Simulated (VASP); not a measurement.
# BiTe (P4/nmm) in VASP: notebook, part 3 of 3

VASP 6.6.1. The steps go on from the part before.

**4. Relaxation of cell and atoms, PBE**

This run uses another cell than the first one, of 43.43 Å³/atom.

The input, INCAR:

```
SYSTEM = BiTe
ALGO = Normal ; EDIFF = 1E-7
EDIFFG = -0.01 ; ENCUT = 500
GGA = PE ; GGA_COMPAT = .FALSE.
IBRION = 2 ; ISIF = 3
ISMEAR = 0 ; LASPH = .TRUE.
LCHARG = .FALSE. ; LREAL = .FALSE.
LWAVE = .FALSE. ; NELM = 120
NELMIN = 4 ; NSW = 80
PREC = Accurate ; SIGMA = 0.05
```

The input, KPOINTS:

```
k-points
0
G
  8 8 6
  0 0 0
```

The input, POSCAR:

```
BiTe
1.0
    5.1660121097      0.0000000000      0.0000000000
    0.0000000000      5.1660121097      0.0000000000
    0.0000000000      0.0000000000      6.5096052705
Bi Te
2 2
Direct
    0.5000000000      0.0000000000      0.2368000000
    0.0000000000      0.5000000000      0.7632000000
    0.0000000000      0.0000000000      0.0000000000
    0.5000000000      0.5000000000      0.0000000000
```

Potentials or basis: VASP PAW PBE potentials, release 64 (Bi_d, Te).

On the command line:

```
$ cat potpaw_PBE.64/Bi_d/POTCAR potpaw_PBE.64/Te/POTCAR > POTCAR
$ mpirun -np 1 vasp_std > vasp.out
```

OUTCAR:

```text
SYSTEM = BiTe
   EDIFF = 1E-7
   EDIFFG = -0.01
   ENCUT = 500
   GGA = PE
   IBRION = 2
   ISIF = 3
   ISMEAR = 0
   LASPH = .TRUE.
   LREAL = .FALSE.
   NELM = 120
   NELMIN = 4
   NSW = 80
   PREC = Accurate

 ion  position               nearest neighbor table
   1  0.500  0.000  0.237-   3 3.01   4 3.01   4 3.01   3 3.01
   2  0.000  0.500  0.763-   3 3.01   4 3.01   3 3.01   4 3.01
   3  0.000  0.000  0.000-   1 3.01   2 3.01   2 3.01   1 3.01   4 3.65   4 3.65   4 3.65   4 3.65

   4  0.500  0.500  0.000-   1 3.01   2 3.01   1 3.01   2 3.01   3 3.65   3 3.65   3 3.65   3 3.65

  LATTYP: Found a simple tetragonal cell.
 ALAT       =     5.1660121097
 C/A-ratio  =     1.2600832387

  Lattice vectors:

 A1 = (   5.1660121097,   0.0000000000,   0.0000000000)
 A2 = (   0.0000000000,   5.1660121097,   0.0000000000)
 A3 = (   0.0000000000,   0.0000000000,   6.5096052705)

Analysis of symmetry for initial positions (statically):
=====================================================================
 Subroutine PRICEL returns:
 Original cell was already a primitive cell.

 Routine SETGRP: Setting up the symmetry group for a
 simple tetragonal supercell.

 Subroutine GETGRP returns: Found 16 space group operations
 (whereof  8 operations were pure point group operations)
 out of a pool of 16 trial point group operations.

The static configuration has the point symmetry D_2d.
 The point group associated with its full space group is D_4h.

Analysis of symmetry for dynamics (positions and initial velocities):
=====================================================================
 Subroutine PRICEL returns:
 Original cell was already a primitive cell.
[... 272 lines left out ...]

  energy  without entropy=      -13.2894879128  energy(sigma->0) =      -13.29089679

 E-fermi :   5.2439     XC(G=0):  -8.6930

 val. band max:        5.2298860497   @ k =   0.3750   0.3750   0.0000
 cond. band min:       5.2501943772   @ k =   0.0000   0.0000   0.1667
 fundamental gap:      0.0203083276
 Fermi energy:         5.2438721888

 k-point     1 :       0.0000    0.0000    0.0000
  band No.  band energies     occupation
      1     -18.0530      2.00000
      2     -18.0404      2.00000
      3     -18.0385      2.00000
      4     -18.0301      2.00000
      5     -17.9568      2.00000
      6     -17.9568      2.00000
[... 661 lines left out ...]
     24       6.8769      0.00000
     25       7.6229      0.00000

 [... further k-points ...]

[... ionic steps 4 to 32 ...]

--------------------------------------- Ionic step       33  -------------------------------------------

 number of electron      42.0000026 magnetization

------------------------ aborting loop because EDIFF is reached ----------------------------------------
[... 71 lines left out ...]
--------------------------------------- Ionic step       35  -------------------------------------------

 number of electron      42.0000024 magnetization

 Free energy of the ion-electron system (eV)
  ---------------------------------------------------
  ext. energy  EPLUGINS =         0.00000000
  ---------------------------------------------------
  free energy    TOTEN  =       -13.96559613 eV

  energy without entropy =      -13.96400575  energy(sigma->0) =      -13.96480094

 E-fermi :   6.8039     XC(G=0):  -9.5107

 val. band max:        6.7687257179   @ k =   0.5000   0.5000   0.1667
 cond. band min:       6.8150756771   @ k =   0.0000   0.0000   0.3333
 fundamental gap:      0.0463499592
 Fermi energy:         6.8038679650

 k-point     1 :       0.0000    0.0000    0.0000
  band No.  band energies     occupation
      1     -16.6447      2.00000
      2     -16.6399      2.00000
      3     -16.6287      2.00000
      4     -16.6189      2.00000
      5     -16.5927      2.00000
      6     -16.5927      2.00000
[... 694 lines left out ...]
  FREE ENERGIE OF THE ION-ELECTRON SYSTEM (eV)
  ---------------------------------------------------
  free  energy   TOTEN  =       -13.9655961320 eV

  energy  without entropy=      -13.9640057457  energy(sigma->0) =      -13.96480094

 reached required accuracy - stopping structural energy minimisation
```

Run time: 77 min. Hardware: 1 thread of Oxide Virtual Turin-like, shared host; peak memory 0.41 GiB.

Results:

- Free energy: -13.9656 eV
- Relaxed volume: 33.69 Å³/atom
- Relaxed cell: a = 5.685 Å, b = 5.685 Å, c = 4.171 Å, α = 90.00°, β = 90.00°, γ = 90.00°
- Space group after relaxing (to 0.1 Å): P4/nmm (No. 129)
- Energy gained by relaxing: 290.8 meV/atom
- Ionic steps: 35
- Pressure after relaxing: 0.0 GPa
- Largest force after relaxing: 0.008 eV/Å
- Band gap on the k mesh: zero (bands 21 and 22 overlap by 2.56 eV)

Forces on the atoms (eV/Å):
```
Bi   0.000  0.000  0.008
Bi   0.000  0.000 -0.008
Te   0.000  0.000  0.000
Te   0.000  0.000  0.000
```

The path:
```
step  energy change (eV)  largest force (eV/Å)  pressure (GPa)  volume (Å³)
   1              0.0000                0.1321            4.29       173.73
   2             -0.4597                1.1140           -2.12       203.98
   3             -0.4898                0.9241           -1.13       197.05
   4             -0.7087                0.6807           -1.02       193.38
   5             -0.8899                0.2727           -1.06       187.29
   6             -0.9135                0.0317           -1.07       184.06
   7             -0.9119                0.3898            1.15       172.93
   8             -0.9338                0.1650           -0.05       178.45
   9             -0.9382                0.1601           -0.05       177.41
  10             -0.9520                0.1488           -0.06       174.30
  11             -0.9809                0.1301           -0.02       168.13
  12             -1.0357                0.1237            0.28       155.94
  13             -1.0891                0.4491            2.62       132.24
  14             -1.0899                0.4480            2.62       132.15
  15             -1.0923                0.4455            2.62       131.85
  16             -1.0967                0.4356            2.61       131.27
  17             -1.1029                0.4018            2.62       130.09
  18             -1.1027                0.3649            2.70       127.74
  19             -1.1042                0.3656            2.67       128.52
  20             -1.1102                0.3468            2.51       128.90
  21             -1.1261                0.2929            2.04       130.02
  22             -1.1486                0.1932            1.15       132.28
  23             -1.1582                0.0125           -0.46       136.87
  24             -1.1601                0.0620           -0.03       135.56
  25             -1.1601                0.0674            0.02       135.42
  26             -1.1603                0.0658            0.02       135.41
  27             -1.1609                0.0610            0.02       135.41
  28             -1.1617                0.0512            0.04       135.41
  29             -1.1621                0.0319            0.05       135.40
  30             -1.1622                0.0371            0.05       135.40
  31             -1.1623                0.0264           -0.02       135.55
  32             -1.1623                0.0180           -0.08       135.66
  33             -1.1624                0.0165           -0.08       135.58
  34             -1.1627                0.0132           -0.07       135.31
  35             -1.1631                0.0083           -0.04       134.78
```

Final structure:
```cif
data_structure
_symmetry_space_group_name_H-M 'P 1'
_symmetry_Int_Tables_number 1
_cell_length_a 5.6847
_cell_length_b 5.6847
_cell_length_c 4.1707
_cell_angle_alpha 90.000
_cell_angle_beta 90.000
_cell_angle_gamma 90.000
_cell_volume 134.78
loop_
_atom_site_label
_atom_site_type_symbol
_atom_site_fract_x
_atom_site_fract_y
_atom_site_fract_z
_atom_site_occupancy
Bi1 Bi 0.50000 0.00000 0.32555 1
Bi2 Bi 0.00000 0.50000 0.67445 1
Te1 Te 0.00000 0.00000 0.00000 1
Te2 Te 0.50000 0.50000 0.00000 1
```

Levels at points of the mesh, in eV from the Fermi level:
| k point | band 18 | band 19 | band 20 | band 21 | band 22 | band 23 | band 24 | band 25 |
| --- | --- | --- | --- | --- | --- | --- | --- | --- |
| (0.00, 0.00, 0.00) | -2.92 | -1.91 | -0.76 | -0.21 | 1.33 | 2.80 | 2.80 | 2.91 |
| (0.50, 0.00, 0.00) | -2.34 | -1.71 | -1.71 | 0.11 | 0.11 | 1.76 | 1.76 | 2.96 |
| (0.50, 0.50, 0.00) | -2.08 | -1.13 | -1.13 | -0.80 | -0.80 | 0.76 | 0.76 | 1.14 |
| (0.00, 0.00, 0.50) | -2.96 | -2.80 | -2.80 | -1.24 | -1.02 | -0.41 | -0.41 | 1.85 |
| (0.50, 0.00, 0.50) | -3.60 | -3.04 | -3.04 | 0.06 | 0.06 | 0.56 | 0.56 | 1.92 |
| (0.50, 0.50, 0.50) | -4.80 | -0.83 | -0.83 | 1.03 | 1.03 | 1.78 | 1.78 | 2.04 |

Caveat: the volume moved by over 15 % at a fixed basis, so the end points are rough; spin-orbit coupling is left out, which moves the levels of the heavy elements.

**5. Summary**

```tsv
task	cell	k mesh	cutoff (eV)	gap on the mesh (eV)	pressure (GPa)	largest force (eV/Å)
relaxation of shape and atoms at fixed volume	relaxed from a = 5.762, b = 5.762, c = 4.345 Å, 4 atoms, atomic positions A	6 × 6 × 8	600	none	-0.6	-
single point	a = 5.617, b = 5.617, c = 4.157 Å, 4 atoms, atomic positions B	9 × 9 × 12	500	none	0.0	0.03
relaxation of cell and atoms	relaxed from a = 5.166, b = 5.166, c = 6.510 Å, 4 atoms, atomic positions C	8 × 8 × 6	500	none	0.0	0.01
```

Alike in all rows: level PBE; potentials or basis VASP PAW PBE potentials, release 64 (Bi_d, Te); no spin polarisation; smearing gaussian 0.05 eV.

Caveats: spin-orbit coupling is left out, which moves the levels of the heavy elements; the volume moved by over 15 % at a fixed basis, so the end points are rough (at least some runs).

Absolute energies hang on the potentials; compare differences alone.

The gap in the log of VASP goes by the Fermi energy; the results here count the filled bands.